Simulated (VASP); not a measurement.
# Ti3Sn (P1) in VASP: further runs, part 2 of 2

VASP 6.6.1.

## Step 5: Single point, LDA

INCAR reads:

```
PREC     = Accurate       # precision mode
ENCUT    = 520            # plane-wave cutoff, eV
EDIFF    = 1E-6           # SCF threshold, eV
ISMEAR   = -1             # smearing method
SIGMA    = 0.05           # smearing width, eV
LREAL    = False          # projectors in reciprocal space
LASPH    = True           # aspherical terms in the spheres
NELM     = 100            # most SCF steps
ALGO     = Normal         # electronic algorithm
ISIF     = 2              # what is computed and relaxed
LWAVE    = False          # write WAVECAR
LCHARG   = False          # write CHGCAR
NBANDS   = 33             # bands
```

KPOINTS reads:

```
Automatic mesh
0
Gamma
  4 4 4
```

POSCAR reads:

```
Ti3Sn
1.0
    4.1569290000      0.0000000000      0.0000000000
    0.0000000000      4.1569290000      0.0000000000
    0.0000000000      0.0000000000      4.1569290000
Ti Sn
3 1
Direct
    0.4951598908      0.5024262095      0.0119556878
    0.4969126537     -0.0118786512      0.5147365417
    0.0039119166      0.5066364260      0.5124673547
   -0.0046346826     -0.0079703172      0.0176256442
```

Potentials or basis: VASP PAW LDA potentials, release 64 (Ti_sv, Sn_d).

Command:

```console
$ cat potpaw_LDA.64/Ti_sv/POTCAR potpaw_LDA.64/Sn_d/POTCAR > POTCAR
$ mpirun -np 1 vasp_std > vasp.out
```

OUTCAR:

```text
PREC = Accurate
   ENCUT = 520
   EDIFF = 1E-6
   ISMEAR = -1
   LREAL = False
   LASPH = True
   NELM = 100
   ISIF = 2

 ion  position               nearest neighbor table
   1  0.495  0.502  0.012-   2 2.89   2 2.91   4 2.91   4 2.91   3 2.91   3 2.92   4 2.97   4 2.97

   2  0.497  0.988  0.515-   3 2.86   1 2.89   1 2.91   3 2.91   4 2.93   4 2.94   4 2.94   4 2.95

   3  0.004  0.507  0.512-   2 2.86   4 2.88   2 2.91   1 2.91   4 2.91   1 2.92   4 2.97   4 3.00

   4  0.995  0.992  0.018-   3 2.88   1 2.91   1 2.91   3 2.91   2 2.93   2 2.94   2 2.94   2 2.95
                             3 2.97   1 2.97   1 2.97   3 3.00

  LATTYP: Found a simple cubic cell.
 ALAT       =     4.1569290000

[... 1062 lines left out ...]
  -------------------------------------------------------------------------------------
  Total       -3.3215659     -3.2927967     -3.3119453      0.0096641     -0.0341373      0.0025794
  in kB      -74.0859135    -73.4442287    -73.8713309      0.2155521     -0.7614167      0.0575328
  external PRESSURE =     -73.8004910 kB  Pullay stress =       0.0000000 kB

 VOLUME and BASIS-vectors are now :
 -----------------------------------------------------------------------------
  energy-cutoff  :      520.00
  volume of cell :       71.83
      direct lattice vectors                 reciprocal lattice vectors
     4.156929000  0.000000000  0.000000000     0.240562203  0.000000000  0.000000000
     0.000000000  4.156929000  0.000000000     0.000000000  0.240562203  0.000000000
     0.000000000  0.000000000  4.156929000     0.000000000  0.000000000  0.240562203

 POSITION                                       TOTAL-FORCE (eV/Angst)
 -----------------------------------------------------------------------------------
      2.05834      2.08855      0.04970         0.063450     -0.179403      0.046508
      2.06563      4.10755      2.13972        -0.002024      0.189017      0.004573
      0.01626      2.10605      2.13029        -0.124889     -0.343452      0.093826
      4.13766      4.12380      0.07327         0.063464      0.333838     -0.144907
 -----------------------------------------------------------------------------------
    total drift:                               -0.000504      0.000458      0.000199

  FREE ENERGIE OF THE ION-ELECTRON SYSTEM (eV)
  ---------------------------------------------------
  free  energy   TOTEN  =       -31.3596827431 eV

  energy  without entropy=      -31.3185639032  energy(sigma->0) =      -31.33912332
```

OSZICAR:

```text
N       E                     dE             d eps       ncg     rms          rms(c)
DAV:   1     0.602379537964E+03    0.60238E+03   -0.25106E+04  2393   0.210E+03
DAV:   2     0.462457098265E+02   -0.55613E+03   -0.54465E+03  2376   0.577E+02
DAV:   3    -0.246920543012E+02   -0.70938E+02   -0.68972E+02  3264   0.186E+02
DAV:   4    -0.346221893881E+02   -0.99301E+01   -0.97134E+01  3591   0.568E+01
DAV:   5    -0.350774921446E+02   -0.45530E+00   -0.45488E+00  3509   0.114E+01    0.149E+01
DAV:   6    -0.314214247790E+02    0.36561E+01   -0.17602E+01  3103   0.294E+01    0.348E+00
DAV:   7    -0.313678829915E+02    0.53542E-01   -0.10757E+00  3448   0.675E+00    0.240E+00
DAV:   8    -0.313632676081E+02    0.46154E-02   -0.17771E-01  3315   0.417E+00    0.106E+00
DAV:   9    -0.313702663582E+02   -0.69988E-02   -0.19174E-01  3180   0.421E+00    0.110E+00
DAV:  10    -0.313588154455E+02    0.11451E-01   -0.72414E-02  3239   0.247E+00    0.225E-01
DAV:  11    -0.313596365631E+02   -0.82112E-03   -0.75411E-03  3493   0.758E-01    0.130E-01
DAV:  12    -0.313596523976E+02   -0.15834E-04   -0.13855E-03  3232   0.408E-01    0.394E-02
DAV:  13    -0.313596763710E+02   -0.23973E-04   -0.15203E-04  3063   0.110E-01    0.271E-02
DAV:  14    -0.313596824421E+02   -0.60711E-05   -0.79139E-05  3585   0.617E-02    0.849E-03
DAV:  15    -0.313596827431E+02   -0.30108E-06   -0.71095E-06  2740   0.205E-02
   1 F= -.31359683E+02 E0= -.31339123E+02  d E =-.411188E-01
```

Run time: 87 s. Hardware: 1 thread of Intel Xeon 8259CL, shared host; peak memory 0.2 GiB.

Results:

| Item | Value |
| --- | --- |
| Free energy | -31.3597 eV |
| Pressure | -7.4 GPa |
| Largest force | 0.377 eV/Å |
| Band gap on the k mesh | zero (bands 25 and 26 overlap by 0.80 eV) |

Forces in eV/Å, atoms in the order of the input:
```
Ti   0.063 -0.179  0.047
Ti  -0.002  0.189  0.005
Ti  -0.125 -0.343  0.094
Sn   0.063  0.334 -0.145
```

Stress tensor (GPa, compression positive):
```
-7.41  0.02  0.01
 0.02 -7.34 -0.08
 0.01 -0.08 -7.39
```

Caveat: the k points lie up to 0.38 Å⁻¹ apart, too coarse for converged energies and pressures of a metal; spin-orbit coupling is left out, which moves the levels of the heavy elements.

## Step 6: Single point, LDA

INCAR reads:

```
SYSTEM = Ti3Sn
PREC = Accurate ; ENCUT = 520
EDIFF = 1E-6 ; ISMEAR = -1
SIGMA = 0.05 ; LREAL = .False.
LASPH = .True. ; NELM = 60
ALGO = Normal ; ISIF = 2
LWAVE = .False. ; LCHARG = .False.
GGA = CA ; NBANDS = 33
```

KPOINTS reads:

```
regular mesh
0
Gamma
  4 4 4
  0 0 0
```

POSCAR reads:

```
Ti3Sn
1.0
    4.1569290000      0.0000000000      0.0000000000
    0.0000000000      4.1569290000      0.0000000000
    0.0000000000      0.0000000000      4.1569290000
Ti Sn
3 1
Direct
    0.4952771673      0.5020906586      0.0120416296
    0.4969074613     -0.0115301443      0.5147460862
    0.0036814001      0.5059924752      0.5126446873
   -0.0045162660     -0.0073393200      0.0173528384
```

Potentials or basis: VASP PAW LDA potentials, release 64 (Ti_sv, Sn_d).

Command:

```console
$ cat potpaw_LDA.64/Ti_sv/POTCAR potpaw_LDA.64/Sn_d/POTCAR > POTCAR
$ mpirun -np 1 vasp_std > vasp.out
```

OUTCAR:

```text
SYSTEM = Ti3Sn
   PREC = Accurate
   ENCUT = 520
   EDIFF = 1E-6
   ISMEAR = -1
   LREAL = .False.
   LASPH = .True.
   NELM = 60
   ISIF = 2
   GGA = CA

 ion  position               nearest neighbor table
   1  0.495  0.502  0.012-   2 2.89   2 2.91   4 2.91   4 2.91   3 2.91   3 2.92   4 2.97   4 2.97

   2  0.497  0.988  0.515-   3 2.87   1 2.89   1 2.91   3 2.91   4 2.93   4 2.94   4 2.94   4 2.95

   3  0.004  0.506  0.513-   2 2.87   4 2.89   2 2.91   1 2.91   4 2.91   1 2.92   4 2.97   4 2.99

   4  0.995  0.993  0.017-   3 2.89   1 2.91   1 2.91   3 2.91   2 2.93   2 2.94   2 2.94   2 2.95
                             3 2.97   1 2.97   1 2.97   3 2.99

  LATTYP: Found a simple cubic cell.
 ALAT       =     4.1569290000

  Lattice vectors:

 A1 = (   4.1569290000,   0.0000000000,   0.0000000000)
 A2 = (   0.0000000000,   4.1569290000,   0.0000000000)
 A3 = (   0.0000000000,   0.0000000000,   4.1569290000)

Analysis of symmetry for initial positions (statically):
=====================================================================
[... 175 lines left out ...]

 E-fermi :   9.1205     XC(G=0): -11.8929

 val. band max:        9.1196210684   @ k =   0.2500   0.5000   0.5000
 cond. band min:       9.2095796543   @ k =  -0.2500   0.5000   0.2500
 fundamental gap:      0.0899585859
 Fermi energy:         9.1204649353

 k-point     1 :       0.0000    0.0000    0.0000
  band No.  band energies     occupation
      1     -46.9838      2.00000
      2     -46.8705      2.00000
      3     -46.8675      2.00000
      4     -23.7933      2.00000
      5     -23.7919      2.00000
      6     -23.7896      2.00000
[... 853 lines left out ...]
     32      11.2034      0.00000
     33      11.2404      0.00000

 [... further k-points ...]

------------------------ aborting loop because EDIFF is reached ----------------------------------------

  FORCE on cell =-STRESS in cart. coord.  units (eV):
  Direction    XX          YY          ZZ          XY          YZ          ZX
  --------------------------------------------------------------------------------------
  -------------------------------------------------------------------------------------
  Total       -3.3277367     -3.3026289     -3.3208740      0.0091688     -0.0289309      0.0025161
  in kB      -74.2235485    -73.6635321    -74.0704793      0.2045049     -0.6452886      0.0561209
  external PRESSURE =     -73.9858533 kB  Pullay stress =       0.0000000 kB

 VOLUME and BASIS-vectors are now :
 -----------------------------------------------------------------------------
  energy-cutoff  :      520.00
  volume of cell :       71.83
      direct lattice vectors                 reciprocal lattice vectors
     4.156929000  0.000000000  0.000000000     0.240562203  0.000000000  0.000000000
     0.000000000  4.156929000  0.000000000     0.000000000  0.240562203  0.000000000
     0.000000000  0.000000000  4.156929000     0.000000000  0.000000000  0.240562203

 POSITION                                       TOTAL-FORCE (eV/Angst)
 -----------------------------------------------------------------------------------
      2.05883      2.08716      0.05006         0.060447     -0.164610      0.044739
      2.06561      4.10900      2.13976        -0.000498      0.181190      0.002591
      0.01530      2.10337      2.13103        -0.120014     -0.316409      0.084964
      4.13816      4.12642      0.07213         0.060066      0.299830     -0.132294
 -----------------------------------------------------------------------------------
    total drift:                               -0.000550      0.000267      0.000159

  FREE ENERGIE OF THE ION-ELECTRON SYSTEM (eV)
  ---------------------------------------------------
  free  energy   TOTEN  =       -31.3623227234 eV

  energy  without entropy=      -31.3210140432  energy(sigma->0) =      -31.34166838
```

It took 91 s on 1 thread of Intel Xeon 8259CL, shared host; peak memory 0.2 GiB.

What came out:

* Free energy: -31.3623 eV
* Pressure: -7.4 GPa
* Largest force: 0.349 eV/Å
* Band gap on the k mesh: zero (bands 25 and 26 overlap by 0.80 eV)

Forces on the atoms (eV/Å):
```
Ti   0.060 -0.165  0.045
Ti   0.000  0.181  0.003
Ti  -0.120 -0.316  0.085
Sn   0.060  0.300 -0.132
```

Stress tensor (GPa, compression positive):
```
-7.42  0.02  0.01
 0.02 -7.37 -0.06
 0.01 -0.06 -7.41
```

Levels at points of the mesh, in eV from the Fermi level:
```tsv
k point	band 23	band 24	band 25	band 26	band 27	band 28
(0.00, 0.00, 0.00)	-1.10	-1.10	-0.33	-0.33	-0.32	1.49
(0.50, 0.00, 0.00)	-0.67	-0.49	0.35	0.40	0.60	0.83
(0.00, 0.50, 0.00)	-0.68	-0.50	0.39	0.39	0.55	0.84
(0.00, 0.00, 0.50)	-0.67	-0.50	0.35	0.39	0.60	0.83
(0.50, 0.50, 0.00)	-0.44	-0.35	-0.34	0.55	0.56	1.26
(0.00, 0.50, 0.50)	-0.44	-0.35	-0.35	0.56	0.56	1.26
(0.50, 0.00, 0.50)	-0.44	-0.36	-0.36	0.57	0.57	1.28
(0.50, 0.50, 0.50)	-1.92	-1.91	0.47	0.48	0.48	0.73
```

Caveat: the k points lie up to 0.38 Å⁻¹ apart, too coarse for converged energies and pressures of a metal; spin-orbit coupling is left out, which moves the levels of the heavy elements.
